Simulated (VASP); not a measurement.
A run of VASP 6.6.1:

The input INCAR:

```
SYSTEM = Ca2SiC6
  PREC = Accurate
  ENCUT = 520
  EDIFF = 1E-7
  ISMEAR = 0
  SIGMA = 0.1
  LREAL = .False.
  LASPH = .True.
  NELM = 100
  ALGO = Normal
  ISIF = 2
  LWAVE = .False.
  LCHARG = .True.
  GGA = PE
  LELF = .True.
  LVHAR = .True.
  NBANDS = 34
```

Contents of KPOINTS:

```
regular mesh
0
Gamma
  6 6 4
  0 0 0
```

File POSCAR:

```
Ca2SiC6
1.0
    6.2914204006      0.0000000000      0.0000000000
   -3.1457102003      5.4485298928      0.0000000000
    0.0000000000      0.0000000000      4.7972927075
Ca Si C
2 1 6
Direct
    0.3333333333      0.6666666667      0.5000000000
    0.6666666667      0.3333333333      0.5000000000
    0.0000000000      0.0000000000      0.0000000000
    0.5000000000      0.0000000000      0.1318465106
    0.0000000000      0.5000000000      0.1318465106
    0.5000000000      0.5000000000      0.1318465106
    0.0000000000      0.5000000000      0.8681534894
    0.5000000000      0.0000000000      0.8681534894
    0.5000000000      0.5000000000      0.8681534894
```

Potentials or basis: VASP PAW PBE potentials, release 64 (Ca_sv, Si, C).

Command:

```console
$ cat potpaw_PBE.64/Ca_sv/POTCAR potpaw_PBE.64/Si/POTCAR potpaw_PBE.64/C/POTCAR > POTCAR
$ mpirun -np 1 vasp_std > vasp.out
```

Hardware: 1 thread of Intel(R) Xeon(R) Platinum 8488C (Sapphire Rapids), on a shared host.

**Question.** Estimate the wall time of this run.

**Answer.** Run time: 3.2 min on 1 thread of Intel(R) Xeon(R) Platinum 8488C (Sapphire Rapids), with other jobs on the host, peak memory 0.33 GiB. Counts: scf iterations 19, k points 21.
